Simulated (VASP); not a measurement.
# CdSe (P6_3mc) in VASP: single point with r2SCAN

Aim: the single point of CdSe with r2SCAN.

Program: VASP 6.6.1. These are calculated values, not measurements. Logs are shortened: lines on timing, memory, paths and dates and some standing lists are left out, and cuts for length are marked.

### Step 1. The cell of the first run

It takes space group P6_3mc (No. 186, hexagonal). The conventional cell has a = 4.341 Å, b = 4.341 Å, c = 7.360 Å, α = 90.00°, β = 90.00°, γ = 120.00°. Cd (site symmetry 3m) has 4 Se at 2.69 to 2.71 Å within 3.5 Å. Se (site symmetry 3m) has 4 Cd at 2.69 to 2.71 Å within 3.5 Å.

### Step 2. Single point, r2SCAN (uniaxial z strain +4.0%)

Input file POSCAR:

```
CdSe
1.0
    4.3407236653      0.0000000000      0.0000000000
   -2.1703618326      3.7591769650      0.0000000000
    0.0000000000      0.0000000000      7.3597118217
Cd Se
2 2
Direct
    0.3333333333      0.6666666667      0.0030635029
    0.6666666667      0.3333333333      0.5030635029
    0.3333333333      0.6666666667      0.3719364971
    0.6666666667      0.3333333333      0.8719364971
```

Input file INCAR.step1:

```
PREC = Accurate
ENCUT = 550
ISMEAR = 0
SIGMA = 0.01
LREAL = False
LASPH = True
NELM = 120
NBANDS = 26
GGA = PE
ALGO = Normal
EDIFF = 1E-5
LWAVE = True
LCHARG = False
GGA_COMPAT = False
```

Input file INCAR.step2:

```
PREC = Accurate
ENCUT = 550
EDIFF = 1E-6
ISMEAR = 0
SIGMA = 0.01
LREAL = False
LASPH = True
NELM = 120
ALGO = Normal
ISIF = 2
LWAVE = False
LCHARG = False
METAGGA = R2SCAN
LMIXTAU = True
NBANDS = 26
ISTART = 1
GGA_COMPAT = False
```

Input file KPOINTS:

```
regular mesh
0
Gamma
  12 12 4
```

Potentials or basis: VASP PAW PBE potentials, release 64 (Cd, Se).

Run with:

```sh
> cat potpaw_PBE.64/Cd/POTCAR potpaw_PBE.64/Se/POTCAR > POTCAR
> cp INCAR.step1 INCAR
> mpirun -np 1 vasp_std > vasp.out
> cp INCAR.step2 INCAR
> mpirun -np 1 vasp_std > vasp.out
```

OUTCAR:

```text
PREC = Accurate
   ENCUT = 550
   EDIFF = 1E-6
   ISMEAR = 0
   LREAL = False
   LASPH = True
   NELM = 120
   ISIF = 2
   METAGGA = R2SCAN
   ISTART = 1

 ion  position               nearest neighbor table
   1  0.333  0.667  0.003-   4 2.69   4 2.69   4 2.69   3 2.71
   2  0.667  0.333  0.503-   3 2.69   3 2.69   3 2.69   4 2.71
   3  0.333  0.667  0.372-   2 2.69   2 2.69   2 2.69   1 2.71
   4  0.667  0.333  0.872-   1 2.69   1 2.69   1 2.69   2 2.71

  LATTYP: Found a hexagonal cell.
 ALAT       =     4.3407236653
 C/A-ratio  =     1.6955034204

  Lattice vectors:

 A1 = (   4.3407236653,   0.0000000000,   0.0000000000)
 A2 = (  -2.1703618326,   3.7591769650,   0.0000000000)
 A3 = (   0.0000000000,   0.0000000000,   7.3597118217)

Analysis of symmetry for initial positions (statically):
=====================================================================
 Subroutine PRICEL returns:
 Original cell was already a primitive cell.

 Routine SETGRP: Setting up the symmetry group for a
 hexagonal supercell.

 Subroutine GETGRP returns: Found 12 space group operations
 (whereof  6 operations were pure point group operations)
 out of a pool of 24 trial point group operations.

The static configuration has the point symmetry C_3v.
 The point group associated with its full space group is C_6v.

Analysis of symmetry for dynamics (positions and initial velocities):
=====================================================================
 Subroutine PRICEL returns:
 Original cell was already a primitive cell.

 Routine SETGRP: Setting up the symmetry group for a
 hexagonal supercell.

 Subroutine GETGRP returns: Found 12 space group operations
 (whereof  6 operations were pure point group operations)
 out of a pool of 24 trial point group operations.

The dynamic configuration has the point symmetry C_3v.
 The point group associated with its full space group is C_6v.

 Subroutine INISYM returns: Found 12 space group operations
 (whereof  6 operations are pure point group operations),
 and found     1 'primitive' translations

----------------------------------------------------------------------------------------

                                     Primitive cell

  volume of cell :     120.0925

  direct lattice vectors                    reciprocal lattice vectors
     4.340723665  0.000000000  0.000000000     0.230376333  0.133007838  0.000000000
    -2.170361833  3.759176965  0.000000000     0.000000000  0.266015676  0.000000000
     0.000000000  0.000000000  7.359711822     0.000000000  0.000000000  0.135874885

  length of vectors
     4.340723665  4.340723665  7.359711822     0.266015676  0.266015676  0.135874885

  position of ions in fractional coordinates (direct lattice)
     0.333333333  0.666666667  0.003063503
     0.666666667  0.333333333  0.503063503
     0.333333333  0.666666667  0.371936497
     0.666666667  0.333333333  0.871936497

  ion indices of the primitive-cell ions
   primitive index   ion index
                 1           1
                 2           2
                 3           3
                 4           4

----------------------------------------------------------------------------------------

 KPOINTS: regular mesh

Automatic generation of k-mesh.
 Grid dimensions read from file:
 generate k-points for:   12   12    4

 Generating k-lattice:

  Cartesian coordinates                     Fractional coordinates (reciprocal lattice)
     0.019198028  0.011083986  0.000000000     0.083333333  0.000000000  0.000000000
     0.000000000  0.022167973  0.000000000     0.000000000  0.083333333  0.000000000
     0.000000000  0.000000000  0.033968721     0.000000000  0.000000000  0.250000000

  Length of vectors
     0.022167973  0.022167973  0.033968721

  Shift w.r.t. Gamma in fractional coordinates (k-lattice)
     0.000000000  0.000000000  0.000000000

 Subroutine IBZKPT returns following result:
 ===========================================

 Found     57 irreducible k-points:

 Following reciprocal coordinates:
            Coordinates               Weight
  0.000000  0.000000  0.000000      1.000000
  0.083333 -0.000000  0.000000      6.000000
  0.166667 -0.000000  0.000000      6.000000
  0.250000 -0.000000  0.000000      6.000000
  0.333333 -0.000000  0.000000      6.000000
  0.416667 -0.000000  0.000000      6.000000
[... 16 lines left out ...]
  0.250000 -0.000000  0.250000     12.000000
  0.333333 -0.000000  0.250000     12.000000
 [... further k-points ...]
   k-points           NKPTS =     57   k-points in BZ     NKDIM =     57   number of bands    NBANDS=     26
   number of dos      NEDOS =    301   number of ions     NIONS =      4
   total plane-waves  NPLWV =  72576
   dimension x,y,z NGX =    36 NGY =   36 NGZ =   56
   dimension x,y,z NGXF=    72 NGYF=   72 NGZF=  112
   ions per type =               2   2
   NGX,Y,Z   is equivalent  to a cutoff of  13.79, 13.79, 12.65 a.u.
   NGXF,Y,Z  is equivalent  to a cutoff of  27.58, 27.58, 25.30 a.u.
 SYSTEM =  unknown system
   PREC   = accura    normal or accurate (medium, high low for compatibility)
   ISTART =      1    job   : 0-new  1-cont  2-samecut
   ICHARG =      0    charge: 1-file 2-atom 10-const
   ISPIN  =      1    spin polarized calculation?
   LNONCOLLINEAR =      F non collinear calculations
   LSORBIT =      F    spin-orbit coupling
   LASPH  =      T    aspherical Exc in radial PAW
   ENCUT  =  550.0 eV  40.42 Ry    6.36 a.u.   8.30  8.30 14.07*2*pi/ulx,y,z
   NELM   =    120;   NELMIN=  2; NELMDL=  0     # of ELM steps
   EDIFF  = 0.1E-05   stopping-criterion for ELM
   LREAL  =      F    real-space projection
   EDIFFG = 0.1E-04   stopping-criterion for IOM
   NSW    =      0    number of steps for IOM
   IBRION =     -1    ionic relax: 0-MD 1-quasi-New 2-CG
   NFREE  =      0    steps in history (QN), initial steepest desc. (CG)
   ISIF   =      2    stress and relaxation
   ISYM   =      2    0-nonsym 1-usesym 2-fastsym
   POTIM  = 0.5000    time-step for ionic-motion
   TEBEG  =    0.0;   TEEND  =   0.0 temperature during run
   PSTRESS=    0.0 pullay stress
   NELECT =      36.0000    total number of electrons
   NUPDOWN=      -1.0000    fix difference up-down
   EMIN   =  10.00;   EMAX   =-10.00  energy-range for DOS
   EFERMI =   0.00;   METHOD = LEGACY
   ISMEAR =     0;   SIGMA  =   0.01  broadening in eV -4-tet -1-fermi 0-gaus
   EFERMI_NEDOS =   21; number of points for ismear=-14 and -15
   IALGO  =     38    algorithm
   IMIX   =      4    mixing-type and parameters
     AMIX     =   0.40;   BMIX     =  1.00
     AMIX_MAG =   1.60;   BMIX_MAG =  1.00
  volume/ion in A,a.u.               =      30.02       202.61
  Fermi-wavevector in a.u.,A,eV,Ry     =   1.095646  2.070472 16.332992  1.200441
  Thomas-Fermi vector in A             =   2.231974
   LORBIT       =      0    0 simple, 1 ext, 2 COOP (PROOUT), +10 PAW based schemes
   METAGGA = R2SCAN    functional components
   LHFCALC =     F    Hartree Fock is set to
   AEXX    =    0.0000 exact exchange contribution
   IVDW    =     0    specifies the selected vdW correction
   LEPSILON=     F    determine dielectric tensor
   LRPA    =     F    only Hartree local field effects (RPA)
 non-spin polarized calculation
 Gauss-broadening in eV      SIGMA  =   0.01
  energy-cutoff  :      550.00
  volume of cell :      120.09
 maximum number of plane-waves:      3543
 NGX is ok and might be reduce to    36

 number of electron      35.9999996 magnetization

 Free energy of the ion-electron system (eV)
  ---------------------------------------------------
  ext. energy  EPLUGINS =         0.00000000
  ---------------------------------------------------
  free energy    TOTEN  =       -71.79439095 eV

  energy without entropy =      -71.79439095  energy(sigma->0) =      -71.79439095

 E-fermi :   0.2820     XC(G=0):  -9.1151

 val. band max:        0.2047319587   @ k =   0.0000   0.0000   0.0000
 cond. band min:       1.1195177654   @ k =   0.0000   0.0000   0.0000
 fundamental gap:      0.9147858068
 Fermi energy:         0.2819628978

 k-point     1 :       0.0000    0.0000    0.0000
  band No.  band energies     occupation
      1     -12.5147      2.00000
      2     -12.2069      2.00000
      3      -7.8242      2.00000
      4      -7.8133      2.00000
      5      -7.8133      2.00000
      6      -7.7539      2.00000
[... 18 lines left out ...]
     25       7.7594      0.00000
     26       7.8060      0.00000

 k-point     2 :       0.0833   -0.0000    0.0000
  band No.  band energies     occupation
      1     -12.4949      2.00000
      2     -12.1968      2.00000
      3      -7.8171      2.00000
      4      -7.8063      2.00000
      5      -7.7975      2.00000
      6      -7.7448      2.00000
[... 18 lines left out ...]
     25       7.7213      0.00000
     26       7.9159      0.00000

 k-point     3 :       0.1667   -0.0000    0.0000
  band No.  band energies     occupation
      1     -12.4397      2.00000
      2     -12.1698      2.00000
      3      -7.7987      2.00000
      4      -7.7885      2.00000
      5      -7.7504      2.00000
      6      -7.7190      2.00000
[... 18 lines left out ...]
     25       7.5732      0.00000
     26       8.3488      0.00000

 k-point     4 :       0.2500   -0.0000    0.0000
  band No.  band energies     occupation
      1     -12.3614      2.00000
      2     -12.1350      2.00000
      3      -7.7759      2.00000
      4      -7.7669      2.00000
      5      -7.6942      2.00000
      6      -7.6845      2.00000
[... 18 lines left out ...]
     25       8.0134      0.00000
     26       8.3442      0.00000
[... 496 lines left out ...]
      1     -12.3998      2.00000
      2     -12.2087      2.00000
      3      -7.7810      2.00000
      4      -7.7790      2.00000
      5      -7.7366      2.00000
      6      -7.7299      2.00000
[... 18 lines left out ...]
     25       7.7328      0.00000
     26       8.0695      0.00000

 k-point    23 :       0.2500   -0.0000    0.2500
  band No.  band energies     occupation
      1     -12.3273      2.00000
      2     -12.1671      2.00000
      3      -7.7617      2.00000
      4      -7.7551      2.00000
      5      -7.7027      2.00000
      6      -7.6968      2.00000
[... 18 lines left out ...]
     25       7.8474      0.00000
     26       8.6466      0.00000

 k-point    24 :       0.3333   -0.0000    0.2500
  band No.  band energies     occupation
      1     -12.2512      2.00000
      2     -12.1284      2.00000
      3      -7.7460      2.00000
      4      -7.7348      2.00000
      5      -7.6729      2.00000
      6      -7.6652      2.00000
[... 18 lines left out ...]
     25       7.9449      0.00000
     26       9.2408      0.00000

 [... further k-points ...]
[... 5 lines left out ...]
  --------------------------------------------------------------------------------------
  -------------------------------------------------------------------------------------
  Total       -0.8124199     -0.8124199     -2.2016842     -0.0000000      0.0000000     -0.0000000
  in kB      -10.8386552    -10.8386552    -29.3731073     -0.0000000      0.0000000     -0.0000000
  external PRESSURE =     -17.0168059 kB  Pullay stress =       0.0000000 kB

 VOLUME and BASIS-vectors are now :
 -----------------------------------------------------------------------------
  energy-cutoff  :      550.00
  volume of cell :      120.09
      direct lattice vectors                 reciprocal lattice vectors
     4.340723665  0.000000000  0.000000000     0.230376333  0.133007838  0.000000000
    -2.170361833  3.759176965  0.000000000     0.000000000  0.266015676  0.000000000
     0.000000000  0.000000000  7.359711822     0.000000000  0.000000000  0.135874885

 POSITION                                       TOTAL-FORCE (eV/Angst)
 -----------------------------------------------------------------------------------
     -0.00000      2.50612      0.02255        -0.000000      0.000000      0.002907
      2.17036      1.25306      3.70240         0.000000     -0.000000      0.002907
     -0.00000      2.50612      2.73735         0.000000     -0.000000     -0.002907
      2.17036      1.25306      6.41720        -0.000000     -0.000000     -0.002907
 -----------------------------------------------------------------------------------
    total drift:                               -0.000000     -0.000000      0.000180

  FREE ENERGIE OF THE ION-ELECTRON SYSTEM (eV)
  ---------------------------------------------------
  free  energy   TOTEN  =       -71.7943909543 eV

  energy  without entropy=      -71.7943909543  energy(sigma->0) =      -71.79439095
```

It took 15 min on 1 thread of Oxide Virtual Turin-like, shared host; peak memory 0.35 GiB.

What came out:

```
Free energy            : -71.7944 eV
Pressure               : -1.7 GPa
Band gap on the k mesh : 0.91 eV
```

Forces on the atoms (eV/Å):
```
Cd   0.000  0.000  0.003
Cd   0.000  0.000  0.003
Se   0.000  0.000 -0.003
Se   0.000  0.000 -0.003
```

Stress tensor (GPa, compression positive):
```
-1.08  0.00  0.00
 0.00 -1.08  0.00
 0.00  0.00 -2.94
```

Caveat: the cell differs from its parent crystal (uniaxial z strain +4.0%); the PAW data sets were made with another functional, which shifts forces and pressure a little. A k mesh can miss the band edges.
